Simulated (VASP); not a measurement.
# NaCl (F-43m) in VASP: G0W0 quasiparticle levels with PBE

Aim: the G0W0 quasiparticle levels of NaCl with PBE.

Program: VASP 6.6.1. These are calculated values, not measurements. Logs are shortened: lines on timing, memory, paths and dates and some standing lists are left out, and cuts for length are marked.

### Step 1. The cell of the first run

It takes space group F-43m (No. 216, cubic). The conventional cell has a = 6.175 Å, b = 6.175 Å, c = 6.175 Å, α = 90.00°, β = 90.00°, γ = 90.00°. Within 3.5 Å of Na (site symmetry -43m) lie 4 Cl at 2.67 Å. Within 3.5 Å of Cl (site symmetry -43m) lie 4 Na at 2.67 Å.

### Step 2. G0W0 quasiparticle levels, PBE

File POSCAR:

```
NaCl
1.0
    0.0000000000      3.0872727977      3.0872727977
    3.0872727977      0.0000000000      3.0872727977
    3.0872727977      3.0872727977      0.0000000000
Na Cl
1 1
Direct
    0.0000000000      0.0000000000      0.0000000000
    0.2500000000      0.2500000000      0.2500000000
```

File INCAR.step1:

```
  ALGO = Normal
  EDIFF = 1E-8
  ENCUT = 500
  GGA = PE
  ISMEAR = 0
  LASPH = True
  LCHARG = False
  LREAL = False
  LWAVE = True
  NELM = 100
  PREC = Accurate
  SIGMA = 0.01
```

File INCAR.step2:

```
  ALGO = Exact
  EDIFF = 1E-8
  ENCUT = 500
  GGA = PE
  ISMEAR = 0
  ISTART = 1
  LASPH = True
  LCHARG = False
  LOPTICS = True
  LREAL = False
  LWAVE = True
  NBANDS = 103
  NELM = 1
  PREC = Accurate
  SIGMA = 0.01
```

File INCAR.step3:

```
  ALGO = EVGW0
  EDIFF = 1E-8
  ENCUT = 500
  ENCUTGW = 80.0
  GGA = PE
  ISMEAR = 0
  ISTART = 1
  LASPH = True
  LCHARG = False
  LREAL = False
  LWAVE = False
  NBANDS = 103
  NBANDSGW = 16
  NELMGW = 1
  NOMEGA = 96
  OMEGAMAX = 30
  PREC = Accurate
  PRECFOCK = Fast
  SIGMA = 0.01
```

File KPOINTS:

```
k-points
0
Gamma
  8 8 8
```

Potentials or basis: VASP PAW PBE potentials, release 64 (Na_sv_GW, Cl_GW).

Run with:

```console
$ cat potpaw_PBE.64/Na_sv_GW/POTCAR potpaw_PBE.64/Cl_GW/POTCAR > POTCAR
$ cp INCAR.step1 INCAR
$ mpirun -np 1 vasp_std > vasp.out
$ cp INCAR.step2 INCAR
$ mpirun -np 1 vasp_std > vasp.out
$ cp INCAR.step3 INCAR
$ mpirun -np 1 vasp_std > vasp.out
```

OUTCAR:

```text
EDIFF = 1E-8
   ENCUT = 500
   ENCUTGW = 80.0
   GGA = PE
   ISMEAR = 0
   ISTART = 1
   LASPH = True
   LREAL = False
   NELMGW = 1
   PREC = Accurate
   PRECFOCK = Fast

 ion  position               nearest neighbor table
   1  0.000  0.000  0.000-
   2  0.250  0.250  0.250-

  LATTYP: Found a face centered cubic cell.
 ALAT       =     6.1745455954

  Lattice vectors:

 A1 = (   0.0000000000,   3.0872727977,   3.0872727977)
 A2 = (   3.0872727977,   0.0000000000,   3.0872727977)
 A3 = (   3.0872727977,   3.0872727977,   0.0000000000)

Analysis of symmetry for initial positions (statically):
=====================================================================
 Subroutine PRICEL returns:
 Original cell was already a primitive cell.

 Routine SETGRP: Setting up the symmetry group for a
 face centered cubic supercell.

 Subroutine GETGRP returns: Found 24 space group operations
 (whereof 24 operations were pure point group operations)
 out of a pool of 48 trial point group operations.

The static configuration has the point symmetry T_d .

Analysis of symmetry for dynamics (positions and initial velocities):
=====================================================================
 Subroutine PRICEL returns:
 Original cell was already a primitive cell.

 Routine SETGRP: Setting up the symmetry group for a
 face centered cubic supercell.

 Subroutine GETGRP returns: Found 24 space group operations
 (whereof 24 operations were pure point group operations)
 out of a pool of 48 trial point group operations.

The dynamic configuration has the point symmetry T_d .

 Subroutine INISYM returns: Found 24 space group operations
 (whereof 24 operations are pure point group operations),
 and found     1 'primitive' translations

----------------------------------------------------------------------------------------

                                     Primitive cell

  volume of cell :      58.8512

  direct lattice vectors                    reciprocal lattice vectors
     0.000000000  3.087272798  3.087272798    -0.161955238  0.161955238  0.161955238
     3.087272798  0.000000000  3.087272798     0.161955238 -0.161955238  0.161955238
     3.087272798  3.087272798  0.000000000     0.161955238  0.161955238 -0.161955238

  length of vectors
     4.366063061  4.366063061  4.366063061     0.280514700  0.280514700  0.280514700

  position of ions in fractional coordinates (direct lattice)
     0.000000000  0.000000000  0.000000000
     0.250000000  0.250000000  0.250000000

  ion indices of the primitive-cell ions
   primitive index   ion index
                 1           1
                 2           2

----------------------------------------------------------------------------------------

 KPOINTS: k-points

Automatic generation of k-mesh.
 Grid dimensions read from file:
 generate k-points for:    8    8    8

 Generating k-lattice:

  Cartesian coordinates                     Fractional coordinates (reciprocal lattice)
    -0.020244405  0.020244405  0.020244405     0.125000000  0.000000000  0.000000000
     0.020244405 -0.020244405  0.020244405     0.000000000  0.125000000  0.000000000
     0.020244405  0.020244405 -0.020244405     0.000000000  0.000000000  0.125000000

  Length of vectors
     0.035064338  0.035064338  0.035064338

  Shift w.r.t. Gamma in fractional coordinates (k-lattice)
     0.000000000  0.000000000  0.000000000

 Subroutine IBZKPT returns following result:
 ===========================================

 Found     29 irreducible k-points:

 Following reciprocal coordinates:
            Coordinates               Weight
  0.000000  0.000000  0.000000      1.000000
  0.125000  0.000000  0.000000      8.000000
  0.250000  0.000000  0.000000      8.000000
  0.375000  0.000000  0.000000      8.000000
  0.500000  0.000000  0.000000      4.000000
  0.125000  0.125000  0.000000      6.000000
[... 16 lines left out ...]
  0.500000  0.250000  0.125000     48.000000
 -0.375000  0.250000  0.125000     24.000000
 [... further k-points ...]
   k-points           NKPTS =     29   k-points in BZ     NKDIM =    512   number of bands    NBANDS=    103
   number of dos      NEDOS =    301   number of ions     NIONS =      2
   total plane-waves  NPLWV =  32768
   dimension x,y,z NGX =    32 NGY =   32 NGZ =   32
   dimension x,y,z NGXF=    64 NGYF=   64 NGZF=   64
   ions per type =               1   1
   NGX,Y,Z   is equivalent  to a cutoff of  12.18, 12.18, 12.18 a.u.
   NGXF,Y,Z  is equivalent  to a cutoff of  24.37, 24.37, 24.37 a.u.
 SYSTEM =  unknown system
   PREC   = accura    normal or accurate (medium, high low for compatibility)
   ISTART =      1    job   : 0-new  1-cont  2-samecut
   ICHARG =      0    charge: 1-file 2-atom 10-const
   ISPIN  =      1    spin polarized calculation?
   LNONCOLLINEAR =      F non collinear calculations
   LSORBIT =      F    spin-orbit coupling
   LASPH  =      T    aspherical Exc in radial PAW
   ENCUT  =  500.0 eV  36.75 Ry    6.06 a.u.   7.96  7.96  7.96*2*pi/ulx,y,z
   NELM   =     60;   NELMIN=  2; NELMDL=  0     # of ELM steps
   EDIFF  = 0.1E-07   stopping-criterion for ELM
   LREAL  =      F    real-space projection
   EDIFFG = 0.1E-06   stopping-criterion for IOM
   NSW    =      0    number of steps for IOM
   IBRION =     -1    ionic relax: 0-MD 1-quasi-New 2-CG
   NFREE  =      0    steps in history (QN), initial steepest desc. (CG)
   ISIF   =      0    stress and relaxation
   ISYM   =      3    0-nonsym 1-usesym 2-fastsym
   POTIM  = 0.5000    time-step for ionic-motion
   TEBEG  =    0.0;   TEEND  =   0.0 temperature during run
   PSTRESS=    0.0 pullay stress
   NELECT =      16.0000    total number of electrons
   NUPDOWN=      -1.0000    fix difference up-down
   EMIN   =  10.00;   EMAX   =-10.00  energy-range for DOS
   EFERMI =   0.00;   METHOD = LEGACY
   ISMEAR =     0;   SIGMA  =   0.01  broadening in eV -4-tet -1-fermi 0-gaus
   EFERMI_NEDOS =   21; number of points for ismear=-14 and -15
   IALGO  =     38    algorithm
   IMIX   =      4    mixing-type and parameters
     AMIX     =   0.40;   BMIX     =  1.00
     AMIX_MAG =   1.60;   BMIX_MAG =  1.00
  volume/ion in A,a.u.               =      29.43       198.57
  Fermi-wavevector in a.u.,A,eV,Ry     =   1.060547  2.004143 15.303281  1.124759
  Thomas-Fermi vector in A             =   2.195932
   LORBIT       =      0    0 simple, 1 ext, 2 COOP (PROOUT), +10 PAW based schemes
   GGA     = PE    functional components
   LHFCALC =     T    Hartree Fock is set to
   PRECFOCK=fast      Normal, Fast or Accurate (Low or Medium for compatibility)
   ENCUT4O =  -1.0   cutoff for four orbital integrals eV
   NKREDX  =     1    reduce k-point grid by
   NKREDY  =     1    reduce k-point grid by
   NKREDZ  =     1    reduce k-point grid by
   AEXX    =    1.0000 exact exchange contribution
   HFSCREEN=    0.0000 screening length (either q_TF or 0.3 A-1)
   HFSCREENC=   0.0000 screening length for correlation (either q_TF or 0.3 A-1)
   ENCUTFOCK=  -1.0 apply spherical cutoff to Coloumb kernel
   IVDW    =     0    specifies the selected vdW correction
   LEPSILON=     F    determine dielectric tensor
   LRPA    =     F    only Hartree local field effects (RPA)
   LRPAFORCE           =     F    calculate RPA forces
   ENCUTGW             =  80.0    cutoff for response function in eV
   ENCUTGWSOFT         =  64.0    soft cutoff for Coulomb kernel in GW response function in eV
   ENCUTLF             =  -1.0    cutoff for local field effects
   NELMGW              =     1    number of iterations in solving QP/BSE equation
   NELMHF              =     1    number of iterations in the inner HF iteration
   NKREDLFX            =     1    NKREDLFY  =   1   NKREDLFZ  =   1
 non-spin polarized calculation
 Gauss-broadening in eV      SIGMA  =   0.01
  energy-cutoff  :      500.00
  volume of cell :       58.85
 maximum number of plane-waves:      1524
  NGX = 18; NGY = 18; NGZ = 18
   NGX = 15   NGY = 15   NGZ = 15
 maximum number of plane-waves:       113
 NGX is ok and might be reduce to    16

 QP shifts <psi_nk| G(iteration)W_0 |psi_nk>: iteration 1
 for sc-GW calculations column KS-energies equals QP-energies in previous step
 and V_xc(KS)=  KS-energies - (<T + V_ion + V_H > + <T+V_H+V_ion>^1  + <V_x>^1)

 k-point   1 :       0.0000    0.0000    0.0000
  band No.  KS-energies  QP-energies   sigma(KS)   V_xc(KS)     V^pw_x(r,r')   Z            occupation Imag(sigma)

      1     -51.2112     -62.4222     -43.4176     -29.2769     -49.1394       0.7928       2.0000       0.3247
      2     -23.1548     -30.0793     -36.6973     -28.3002     -41.3375       0.8246       2.0000       0.0921
      3     -23.1548     -30.0793     -36.6973     -28.3002     -41.3375       0.8246       2.0000       0.0921
      4     -23.1548     -30.0793     -36.6973     -28.3002     -41.3375       0.8246       2.0000       0.0921
      5     -14.6750     -15.9483     -16.8987     -15.1521     -24.3528       0.7290       2.0000       1.2907
      6      -2.5554      -4.5485     -16.6180     -14.1272     -18.6086       0.8002       2.0000       0.0680
[... 8 lines left out ...]
     15      12.8932      13.6404      -4.4628      -5.3539      -1.2648       0.8385       0.0000      -0.2706
     16      12.8932      13.6404      -4.4628      -5.3539      -1.2648       0.8385       0.0000      -0.2706

 k-point   2 :       0.1250    0.0000    0.0000
  band No.  KS-energies  QP-energies   sigma(KS)   V_xc(KS)     V^pw_x(r,r')   Z            occupation Imag(sigma)

      1     -51.2112     -62.4296     -43.4177     -29.2770     -49.1395       0.7933       2.0000       0.3247
      2     -23.1557     -30.0743     -36.6929     -28.2967     -41.3337       0.8240       2.0000       0.0929
      3     -23.1557     -30.0743     -36.6929     -28.2967     -41.3337       0.8240       2.0000       0.0929
      4     -23.1557     -30.0743     -36.6929     -28.2967     -41.3337       0.8240       2.0000       0.0929
      5     -14.6543     -15.9250     -16.9304     -15.1886     -24.3820       0.7295       2.0000       1.2843
      6      -2.7489      -4.7767     -16.2767     -13.7332     -18.2483       0.7973       2.0000       0.0695
[... 8 lines left out ...]
     15      12.1710      12.8313      -4.3156      -5.1073      -1.2069       0.8341       0.0000      -0.2254
     16      13.6867      14.6174      -4.9392      -6.0559      -1.6329       0.8335       0.0000      -0.2945

 k-point   3 :       0.2500    0.0000    0.0000
  band No.  KS-energies  QP-energies   sigma(KS)   V_xc(KS)     V^pw_x(r,r')   Z            occupation Imag(sigma)

      1     -51.2112     -62.4297     -43.4178     -29.2771     -49.1397       0.7933       2.0000       0.3247
      2     -23.1624     -30.0266     -36.6593     -28.2696     -41.3051       0.8182       2.0000       0.0993
      3     -23.1558     -30.0738     -36.6934     -28.2973     -41.3336       0.8240       2.0000       0.0924
      4     -23.1558     -30.0738     -36.6934     -28.2973     -41.3336       0.8240       2.0000       0.0924
      5     -14.6039     -15.8672     -17.0073     -15.2778     -24.4533       0.7304       2.0000       1.2684
      6      -3.1485      -5.2734     -15.7453     -13.0815     -17.7173       0.7977       2.0000       0.0746
[... 8 lines left out ...]
     15      11.4742      12.2527      -4.5441      -5.4821      -1.4621       0.8300       0.0000      -0.1826
     16      15.1813      16.3747      -5.5905      -7.0204      -2.0803       0.8347       0.0000      -0.3797

 k-point   4 :       0.3750    0.0000    0.0000
  band No.  KS-energies  QP-energies   sigma(KS)   V_xc(KS)     V^pw_x(r,r')   Z            occupation Imag(sigma)

      1     -51.2111     -62.4645     -43.4178     -29.2773     -49.1398       0.7958       2.0000       0.3246
      2     -23.1674     -30.0238     -36.6338     -28.2484     -41.2834       0.8177       2.0000       0.1042
      3     -23.1564     -30.0728     -36.6912     -28.2953     -41.3314       0.8238       2.0000       0.0926
      4     -23.1564     -30.0728     -36.6912     -28.2953     -41.3314       0.8238       2.0000       0.0926
      5     -14.5528     -15.8071     -17.0851     -15.3689     -24.5259       0.7309       2.0000       1.2520
      6      -3.4855      -5.6877     -15.4213     -12.6477     -17.4201       0.7940       2.0000       0.0801
[... 8 lines left out ...]
     15      11.4114      12.3466      -4.9198      -6.0493      -1.8027       0.8280       0.0000      -0.1702
     16      13.9700      15.7703      -7.2989      -9.4770      -3.7222       0.8265       0.0000      -0.2812
[... 344 lines left out ...]
      1     -51.2112     -62.4505     -43.4177     -29.2772     -49.1396       0.7948       2.0000       0.3246
      2     -23.1644     -30.0252     -36.6448     -28.2606     -41.2934       0.8183       2.0000       0.1026
      3     -23.1571     -30.0607     -36.6888     -28.2924     -41.3290       0.8222       2.0000       0.0927
      4     -23.1571     -30.0607     -36.6888     -28.2924     -41.3290       0.8222       2.0000       0.0927
      5     -14.5664     -15.8233     -17.0640     -15.3439     -24.5059       0.7306       2.0000       1.2565
      6      -3.2312      -5.3758     -15.6645     -12.9777     -17.6416       0.7982       2.0000       0.0758
[... 8 lines left out ...]
     15      12.8678      14.2081      -5.9080      -7.5037      -2.6185       0.8399       0.0000      -0.2393
     16      13.8228      15.0282      -5.6429      -7.0979      -2.2724       0.8284       0.0000      -0.2804

 k-point  23 :       0.5000    0.2500    0.1250
  band No.  KS-energies  QP-energies   sigma(KS)   V_xc(KS)     V^pw_x(r,r')   Z            occupation Imag(sigma)

      1     -51.2111     -62.4788     -43.4176     -29.2774     -49.1396       0.7969       2.0000       0.3246
      2     -23.1675     -30.0206     -36.6290     -28.2475     -41.2807       0.8176       2.0000       0.1061
      3     -23.1581     -30.0512     -36.6843     -28.2889     -41.3244       0.8211       2.0000       0.0930
      4     -23.1581     -30.0512     -36.6843     -28.2889     -41.3244       0.8211       2.0000       0.0930
      5     -14.5255     -15.7791     -17.1259     -15.4165     -24.5638       0.7334       2.0000       1.2432
      6      -3.3919      -5.5751     -15.5528     -12.8074     -17.5509       0.7953       2.0000       0.0786
[... 8 lines left out ...]
     15      12.5156      14.5444      -7.6359     -10.1096      -4.2886       0.8201       0.0000      -0.1591
     16      13.4550      14.5781      -5.5379      -6.8857      -2.2000       0.8332       0.0000      -0.2688

 k-point  24 :      -0.3750    0.2500    0.1250
  band No.  KS-energies  QP-energies   sigma(KS)   V_xc(KS)     V^pw_x(r,r')   Z            occupation Imag(sigma)

      1     -51.2111     -62.5244     -43.4178     -29.2775     -49.1399       0.8001       2.0000       0.3246
      2     -23.1688     -30.0090     -36.6240     -28.2421     -41.2768       0.8161       2.0000       0.1075
      3     -23.1585     -30.0422     -36.6827     -28.2875     -41.3228       0.8200       2.0000       0.0932
      4     -23.1585     -30.0422     -36.6827     -28.2875     -41.3228       0.8200       2.0000       0.0932
      5     -14.5084     -15.7574     -17.1516     -15.4469     -24.5879       0.7327       2.0000       1.2376
      6      -3.4550      -5.6540     -15.5217     -12.7515     -17.5311       0.7938       2.0000       0.0799
[... 8 lines left out ...]
     15      12.5071      14.5653      -7.6799     -10.1777      -4.3196       0.8240       0.0000      -0.1611
     16      13.7578      14.9146      -5.5784      -6.9540      -2.2380       0.8409       0.0000      -0.2872

 [... further k-points ...]
```

Wall time 2.5 h (1 thread of AMD EPYC 7R13, shared host); peak memory 2 GiB.

What came out:

- Quasiparticle gap: 7.78 eV
- Least direct quasiparticle gap: 7.78 eV
- Band gap of the starting levels on the mesh: 4.95 eV
- Least direct gap of the starting levels on the mesh: 4.95 eV

Caveat: bands, screening cutoff and mesh are small and nothing is extrapolated, so the quasiparticle values aren't converged; the structure was generated, so it needn't be the stable form of NaCl.
